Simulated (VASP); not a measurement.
# Au (C2/c) in VASP: a series of runs

The runs below take Au through single point, with PBE.

Program: VASP 6.6.1. These are calculated values, not measurements. Logs are shortened: lines on timing, memory, paths and dates and some standing lists are left out, and cuts for length are marked.

## (1) The cell of the first run

Symmetry: C2/c, No. 15, monoclinic system. Conventional cell: a = 2.947 Å, b = 5.145 Å, c = 5.052 Å, α = 90.00°, β = 90.37°, γ = 90.00°. Within 3.9 Å of Au (site symmetry 2) lie 12 Au at 2.95 to 3.17 Å.

## (2) Single point, PBE (strained)

File INCAR:

```
SYSTEM = Au
PREC = Accurate
ENCUT = 520
EDIFF = 1E-6
ISMEAR = 0
SIGMA = 0.1
LREAL = .FALSE.
LASPH = .TRUE.
NELM = 80
ALGO = Fast
ISIF = 2
LWAVE = .FALSE.
LCHARG = .TRUE.
GGA = PE
LELF = .TRUE.
LVHAR = .TRUE.
NBANDS = 18
```

File KPOINTS:

```
regular mesh
0
G
  14 14 8
  0 0 0
```

File POSCAR:

```
Au
1.0
    2.9467173848      0.0000000000      0.0095699948
   -1.4733586924      2.5727019889     -0.0047849974
    0.0161040000      0.0000000000      5.0520200000
Au
2
Direct
    0.3134246924      0.6268493849      0.7500000000
    0.6865753076      0.3731506151      0.2500000000
```

Potentials or basis: VASP PAW PBE potentials, release 64 (Au).

Run with:

```
$ cat potpaw_PBE.64/Au/POTCAR > POTCAR
$ mpirun -np 1 vasp_std > vasp.out
```

OUTCAR:

```text
SYSTEM = Au
   PREC = Accurate
   ENCUT = 520
   EDIFF = 1E-6
   ISMEAR = 0
   LREAL = .FALSE.
   LASPH = .TRUE.
   NELM = 80
   ISIF = 2
   GGA = PE

 ion  position               nearest neighbor table
   1  0.313  0.627  0.750-   2 2.99   2 2.99   2 3.00   2 3.00   2 3.17   2 3.17
   2  0.687  0.373  0.250-   1 2.99   1 2.99   1 3.00   1 3.00   1 3.17   1 3.17

  LATTYP: Found a base centered monoclinic cell.
 ALAT       =     2.9467329249
 B/A-ratio  =     1.7461385572
 C/A-ratio  =     1.7144565848
 COS(beta)  =    -0.0064352491

  Lattice vectors:

 A1 = (  -1.4733586924,   2.5727019889,  -0.0047849974)
 A2 = (  -1.4733586924,  -2.5727019889,  -0.0047849974)
 A3 = (   0.0161040000,   0.0000000000,   5.0520200000)

Analysis of symmetry for initial positions (statically):
=====================================================================
 Subroutine PRICEL returns:
 Original cell was already a primitive cell.

 Routine SETGRP: Setting up the symmetry group for a
 base centered monoclinic supercell.

 Subroutine GETGRP returns: Found  4 space group operations
 (whereof  2 operations were pure point group operations)
 out of a pool of  4 trial point group operations.

The static configuration has the point symmetry S_2 .
 The point group associated with its full space group is C_2h.

Analysis of symmetry for dynamics (positions and initial velocities):
=====================================================================
 Subroutine PRICEL returns:
 Original cell was already a primitive cell.

 Routine SETGRP: Setting up the symmetry group for a
 base centered monoclinic supercell.

 Subroutine GETGRP returns: Found  4 space group operations
 (whereof  2 operations were pure point group operations)
 out of a pool of  4 trial point group operations.

The dynamic configuration has the point symmetry S_2 .
 The point group associated with its full space group is C_2h.

 Subroutine INISYM returns: Found  4 space group operations
 (whereof  2 operations are pure point group operations),
 and found     1 'primitive' translations

----------------------------------------------------------------------------------------

                                     Primitive cell

  volume of cell :      38.2991

  direct lattice vectors                    reciprocal lattice vectors
     2.946717385  0.000000000  0.009569995     0.339364188  0.194348200 -0.001081769
    -1.473358692  2.572701989 -0.004784997     0.000000000  0.388696399  0.000000000
     0.016104000  0.000000000  5.052020000    -0.000642854  0.000000000  0.197942675

  length of vectors
     2.946732925  2.964726675  5.052045667     0.391076009  0.388696399  0.197943719

  position of ions in fractional coordinates (direct lattice)
     0.313424692  0.626849385  0.750000000
     0.686575308  0.373150615  0.250000000

  ion indices of the primitive-cell ions
   primitive index   ion index
                 1           1
                 2           2

----------------------------------------------------------------------------------------

 KPOINTS: regular mesh

Automatic generation of k-mesh.
 Grid dimensions read from file:
 generate k-points for:   14   14    8

 Generating k-lattice:

  Cartesian coordinates                     Fractional coordinates (reciprocal lattice)
     0.024240299  0.013882014 -0.000077269     0.071428571  0.000000000  0.000000000
     0.000000000  0.027764029  0.000000000     0.000000000  0.071428571  0.000000000
    -0.000080357  0.000000000  0.024742834     0.000000000  0.000000000  0.125000000

  Length of vectors
     0.027934001  0.027764029  0.024742965

  Shift w.r.t. Gamma in fractional coordinates (k-lattice)
     0.000000000  0.000000000  0.000000000

 Subroutine IBZKPT returns following result:
 ===========================================

 Found    429 irreducible k-points:

 Following reciprocal coordinates:
            Coordinates               Weight
  0.000000  0.000000  0.000000      1.000000
  0.071429 -0.000000  0.000000      4.000000
  0.142857  0.000000 -0.000000      4.000000
  0.214286  0.000000  0.000000      4.000000
  0.285714 -0.000000  0.000000      4.000000
  0.357143  0.000000  0.000000      4.000000
[... 16 lines left out ...]
  0.071429  0.142857  0.000000      4.000000
  0.142857  0.142857 -0.000000      4.000000
 [... further k-points ...]
   k-points           NKPTS =    429   k-points in BZ     NKDIM =    429   number of bands    NBANDS=     18
   number of dos      NEDOS =    301   number of ions     NIONS =      2
   total plane-waves  NPLWV =  23040
   dimension x,y,z NGX =    24 NGY =   24 NGZ =   40
   dimension x,y,z NGXF=    48 NGYF=   48 NGZF=   80
   ions per type =               2
   NGX,Y,Z   is equivalent  to a cutoff of  13.54, 13.46, 13.16 a.u.
   NGXF,Y,Z  is equivalent  to a cutoff of  27.08, 26.92, 26.33 a.u.
 SYSTEM =  Au
   PREC   = accura    normal or accurate (medium, high low for compatibility)
   ISTART =      0    job   : 0-new  1-cont  2-samecut
   ICHARG =      2    charge: 1-file 2-atom 10-const
   ISPIN  =      1    spin polarized calculation?
   LNONCOLLINEAR =      F non collinear calculations
   LSORBIT =      F    spin-orbit coupling
   LASPH  =      T    aspherical Exc in radial PAW
   ENCUT  =  520.0 eV  38.22 Ry    6.18 a.u.   5.48  5.51  9.39*2*pi/ulx,y,z
   NELM   =     80;   NELMIN=  2; NELMDL= -5     # of ELM steps
   EDIFF  = 0.1E-05   stopping-criterion for ELM
   LREAL  =      F    real-space projection
   EDIFFG = 0.1E-04   stopping-criterion for IOM
   NSW    =      0    number of steps for IOM
   IBRION =     -1    ionic relax: 0-MD 1-quasi-New 2-CG
   NFREE  =      0    steps in history (QN), initial steepest desc. (CG)
   ISIF   =      2    stress and relaxation
   ISYM   =      2    0-nonsym 1-usesym 2-fastsym
   POTIM  = 0.5000    time-step for ionic-motion
   TEBEG  =    0.0;   TEEND  =   0.0 temperature during run
   PSTRESS=    0.0 pullay stress
   NELECT =      22.0000    total number of electrons
   NUPDOWN=      -1.0000    fix difference up-down
   EMIN   =  10.00;   EMAX   =-10.00  energy-range for DOS
   EFERMI =   0.00;   METHOD = LEGACY
   ISMEAR =     0;   SIGMA  =   0.10  broadening in eV -4-tet -1-fermi 0-gaus
   EFERMI_NEDOS =   21; number of points for ismear=-14 and -15
   IALGO  =     68    algorithm
   IMIX   =      4    mixing-type and parameters
     AMIX     =   0.40;   BMIX     =  1.00
     AMIX_MAG =   1.60;   BMIX_MAG =  1.00
  volume/ion in A,a.u.               =      19.15       129.23
  Fermi-wavevector in a.u.,A,eV,Ry     =   1.360879  2.571689 25.197880  1.851992
  Thomas-Fermi vector in A             =   2.487503
   LORBIT       =      0    0 simple, 1 ext, 2 COOP (PROOUT), +10 PAW based schemes
   GGA     = PE    functional components
   LHFCALC =     F    Hartree Fock is set to
   AEXX    =    0.0000 exact exchange contribution
   IVDW    =     0    specifies the selected vdW correction
   LEPSILON=     F    determine dielectric tensor
   LRPA    =     F    only Hartree local field effects (RPA)
 non-spin polarized calculation
 RMM-DIIS sequential band-by-band and
 Gauss-broadening in eV      SIGMA  =   0.10
  energy-cutoff  :      520.00
  volume of cell :       38.30
 maximum number of plane-waves:      1055
 NGX is ok and might be reduce to    24

 number of electron      21.9999999 magnetization

 Free energy of the ion-electron system (eV)
  ---------------------------------------------------
  ext. energy  EPLUGINS =         0.00000000
  ---------------------------------------------------
  free energy    TOTEN  =        -6.36631867 eV

  energy without entropy =       -6.36200602  energy(sigma->0) =       -6.36416234

 E-fermi :   7.6451     XC(G=0): -12.0231

 val. band max:        7.6359732831   @ k =  -0.2857   0.1429   0.2500
 cond. band min:       7.6466501147   @ k =   0.2143   0.2857   0.2500
 fundamental gap:      0.0106768317
 Fermi energy:         7.6451473937

 k-point     1 :       0.0000    0.0000    0.0000
  band No.  band energies     occupation
      1      -1.0402      2.00000
      2       1.1934      2.00000
      3       3.2124      2.00000
      4       3.6164      2.00000
      5       3.6325      2.00000
      6       3.7996      2.00000
[... 10 lines left out ...]
     17      24.7845      0.00000
     18      25.9859      0.00000

 k-point     2 :       0.0714   -0.0000    0.0000
  band No.  band energies     occupation
      1      -0.8901      2.00000
      2       1.3196      2.00000
      3       3.2134      2.00000
      4       3.5944      2.00000
      5       3.7209      2.00000
      6       3.8442      2.00000
[... 10 lines left out ...]
     17      24.0215      0.00000
     18      25.4465      0.00000

 k-point     3 :       0.1429    0.0000   -0.0000
  band No.  band energies     occupation
      1      -0.4545      2.00000
      2       1.6613      2.00000
      3       3.1493      2.00000
      4       3.5450      2.00000
      5       3.8808      2.00000
      6       3.9485      2.00000
[... 10 lines left out ...]
     17      23.7437      0.00000
     18      24.9668      0.00000

 k-point     4 :       0.2143    0.0000    0.0000
  band No.  band energies     occupation
      1       0.2113      2.00000
      2       2.0464      2.00000
      3       3.1011      2.00000
      4       3.4113      2.00000
      5       3.4577      2.00000
      6       4.1190      2.00000
[... 375 lines left out ...]
      4       3.6138      2.00000
      5       3.7467      2.00000
      6       3.9695      2.00000
[... 10 lines left out ...]
     17      23.5660      0.00000
     18      25.3682      0.00000

 k-point    23 :       0.0714    0.1429    0.0000
  band No.  band energies     occupation
      1      -0.0771      2.00000
      2       1.8657      2.00000
      3       3.1090      2.00000
      4       3.5460      2.00000
      5       3.6043      2.00000
      6       3.8386      2.00000
[... 10 lines left out ...]
     17      24.2834      0.00000
     18      24.4572      0.00000

 k-point    24 :       0.1429    0.1429   -0.0000
  band No.  band energies     occupation
      1       0.5529      2.00000
      2       2.2575      2.00000
      3       2.9170      2.00000
      4       3.2034      2.00000
      5       3.4465      2.00000
      6       3.8556      2.00000
[... 10 lines left out ...]
     17      24.0702      0.00000
     18      24.2506      0.00000

 [... further k-points ...]
[... 5 lines left out ...]
  --------------------------------------------------------------------------------------
  -------------------------------------------------------------------------------------
  Total       -1.6518480     -1.6199868     -1.6023212      0.0000000      0.0000000     -0.0242048
  in kB      -69.1022419    -67.7693831    -67.0303722      0.0000000      0.0000000     -1.0125680
  external PRESSURE =     -67.9673324 kB  Pullay stress =       0.0000000 kB

 VOLUME and BASIS-vectors are now :
 -----------------------------------------------------------------------------
  energy-cutoff  :      520.00
  volume of cell :       38.30
      direct lattice vectors                 reciprocal lattice vectors
     2.946717385  0.000000000  0.009569995     0.339364188  0.194348200 -0.001081769
    -1.473358692  2.572701989 -0.004784997     0.000000000  0.388696399  0.000000000
     0.016104000  0.000000000  5.052020000    -0.000642854  0.000000000  0.197942675

 POSITION                                       TOTAL-FORCE (eV/Angst)
 -----------------------------------------------------------------------------------
      0.01208      1.61270      3.78901         0.000000      0.012021      0.000000
      1.47738      0.96001      1.26779        -0.000000     -0.012021     -0.000000
 -----------------------------------------------------------------------------------
    total drift:                                0.000000     -0.000000     -0.000000

  FREE ENERGIE OF THE ION-ELECTRON SYSTEM (eV)
  ---------------------------------------------------
  free  energy   TOTEN  =        -6.3663186654 eV

  energy  without entropy=       -6.3620060189  energy(sigma->0) =       -6.36416234
```

It took 2.7 min on 1 thread of Intel Xeon Platinum 8488C (Sapphire Rapids), shared host; peak memory 0.35 GiB.

What came out:

| Item | Value |
| --- | --- |
| Free energy | -6.3663 eV |
| Pressure | -6.8 GPa |
| Largest force | 0.012 eV/Å |
| Band gap on the k mesh | zero (bands 11 and 12 overlap by 5.96 eV) |

Forces on the atoms (eV/Å):
```
Au   0.000  0.012  0.000
Au   0.000 -0.012  0.000
```

Caveat: the cell differs from its parent crystal (strained); the cell stands under tension; spin-orbit coupling is left out, which moves the levels of the heavy elements.

## (3) Single point, PBE (strained and its atoms moved)

File INCAR:

```
PREC = Accurate
ENCUT = 520
EDIFF = 1E-6
ISMEAR = 0
SIGMA = 0.1
LREAL = F
LASPH = T
NELM = 80
ALGO = Fast
ISIF = 2
LWAVE = F
LCHARG = F
GGA = PE
NBANDS = 18
```

File KPOINTS:

```
regular mesh
0
Gamma
  14 14 8
```

File POSCAR:

```
Au
1.0
    2.9056244073     -0.0274919849      0.0334949816
   -1.4766209610      2.5575660500     -0.0669769367
    0.0563640000     -0.0976000000      4.7874264000
Au
2
Direct
    0.2736074106      0.6368037054      0.7500000000
    0.7263925894      0.3631962946      0.2500000000
```

Potentials or basis: VASP PAW PBE potentials, release 64 (Au).

Run with:

```
$ cat potpaw_PBE.64/Au/POTCAR > POTCAR
$ mpirun -np 1 vasp_std > vasp.out
```

OUTCAR:

```text
PREC = Accurate
   ENCUT = 520
   EDIFF = 1E-6
   ISMEAR = 0
   LREAL = F
   LASPH = T
   NELM = 80
   ISIF = 2
   GGA = PE

 ion  position               nearest neighbor table
   1  0.274  0.637  0.750-   2 2.76   2 2.76   2 2.98   2 2.98   2 3.09   2 3.09
   2  0.726  0.363  0.250-   1 2.76   1 2.76   1 2.98   1 2.98   1 3.09   1 3.09

  LATTYP: Found a base centered monoclinic cell.
 ALAT       =     2.9539870468
 B/A-ratio  =     1.6943841655
 C/A-ratio  =     1.6211150589
 COS(beta)  =    -0.0461966520

  Lattice vectors:

 A1 = (   1.4290034463,   2.5300740651,  -0.0334819551)
 A2 = (  -2.9056244073,   0.0274919849,  -0.0334949816)
 A3 = (   0.0563640000,  -0.0976000000,   4.7874264000)

Analysis of symmetry for initial positions (statically):
=====================================================================
 Subroutine PRICEL returns:
 Original cell was already a primitive cell.

 Routine SETGRP: Setting up the symmetry group for a
 base centered monoclinic supercell.

[... 166 lines left out ...]
  free energy    TOTEN  =        -6.36059123 eV

  energy without entropy =       -6.35644392  energy(sigma->0) =       -6.35851757

 E-fermi :   8.8256     XC(G=0): -12.4894

 val. band max:        8.8210506696   @ k =   0.0714   0.4286   0.2500
 cond. band min:       8.8263126726   @ k =   0.5000  -0.2857   0.2500
 fundamental gap:      0.0052620030
 Fermi energy:         8.8256103914

 k-point     1 :       0.0000    0.0000    0.0000
  band No.  band energies     occupation
      1      -0.6027      2.00000
      2       1.8985      2.00000
      3       4.0767      2.00000
      4       4.4481      2.00000
      5       4.5477      2.00000
      6       4.5865      2.00000
[... 481 lines left out ...]
      5       4.3379      2.00000
      6       4.8020      2.00000
[... 10 lines left out ...]
     17      25.0860      0.00000
     18      25.7721      0.00000

 [... further k-points ...]

------------------------ aborting loop because EDIFF is reached ----------------------------------------

  FORCE on cell =-STRESS in cart. coord.  units (eV):
  Direction    XX          YY          ZZ          XY          YZ          ZX
  --------------------------------------------------------------------------------------
  -------------------------------------------------------------------------------------
  Total        0.6439126      0.3365049      1.5974640      0.2662180      0.1252889     -0.0723287
  in kB       29.1729202     15.2455965     72.3742514     12.0611987      5.6763052     -3.2769058
  external PRESSURE =      38.9309227 kB  Pullay stress =       0.0000000 kB

 VOLUME and BASIS-vectors are now :
 -----------------------------------------------------------------------------
  energy-cutoff  :      520.00
  volume of cell :       35.36
      direct lattice vectors                 reciprocal lattice vectors
     2.905624407 -0.027491985  0.033494982     0.346050493  0.199793605 -0.000001031
    -1.476620961  2.557566050 -0.066976937     0.003629337  0.393301015  0.007975395
     0.056364000 -0.097600000  4.787426400    -0.002370349  0.004104505  0.208992080

 POSITION                                       TOTAL-FORCE (eV/Angst)
 -----------------------------------------------------------------------------------
     -0.10304      1.54795      3.55708         0.312957      0.180685      0.000001
      1.58841      0.88453      1.19686        -0.312957     -0.180685     -0.000001
 -----------------------------------------------------------------------------------
    total drift:                                0.000000     -0.000000      0.000000

  FREE ENERGIE OF THE ION-ELECTRON SYSTEM (eV)
  ---------------------------------------------------
  free  energy   TOTEN  =        -6.3605912288 eV

  energy  without entropy=       -6.3564439168  energy(sigma->0) =       -6.35851757
```

Wall time 2.6 min (1 thread of Intel Xeon Platinum 8488C (Sapphire Rapids), shared host); peak memory 0.33 GiB.

Results:

| Property | Result |
| --- | --- |
| Free energy | -6.3606 eV |
| Pressure | 3.9 GPa |
| Largest force | 0.361 eV/Å |
| Band gap on the k mesh | zero (bands 11 and 12 overlap by 6.16 eV) |

Forces on the atoms (eV/Å):
```
Au   0.313  0.181  0.000
Au  -0.313 -0.181  0.000
```

Stress tensor (GPa, compression positive):
```
 2.92  1.21 -0.33
 1.21  1.52  0.57
-0.33  0.57  7.24
```

Levels at points of the mesh, in eV from the Fermi level:
```tsv
k point	band 7	band 8	band 9	band 10	band 11	band 12	band 13	band 14	band 15	band 16
(0.00, 0.00, 0.00)	-3.84	-3.72	-3.03	-2.68	-1.83	-0.74	2.96	14.55	16.19	16.23
(0.50, 0.00, 0.00)	-3.60	-1.97	-1.96	-1.60	0.96	1.10	6.71	6.76	9.12	9.62
(0.00, 0.50, 0.00)	-3.18	-2.03	-1.86	-1.80	0.03	1.52	5.28	6.77	7.54	10.61
(0.00, 0.00, 0.50)	-4.13	-4.13	-2.73	-2.73	-2.40	-2.40	10.98	10.98	14.78	14.78
(0.50, 0.00, 0.50)	-1.79	-1.79	-1.72	-1.72	0.21	0.21	4.19	4.19	12.89	12.89
(0.00, 0.50, 0.50)	-2.47	-2.41	-1.85	-1.78	0.62	1.01	3.18	3.80	12.63	12.99
```

Caveat: the cell differs from its parent crystal (strained and its atoms moved); the stress differs along the axes, from 2 to 7 GPa; spin-orbit coupling is left out, which moves the levels of the heavy elements.
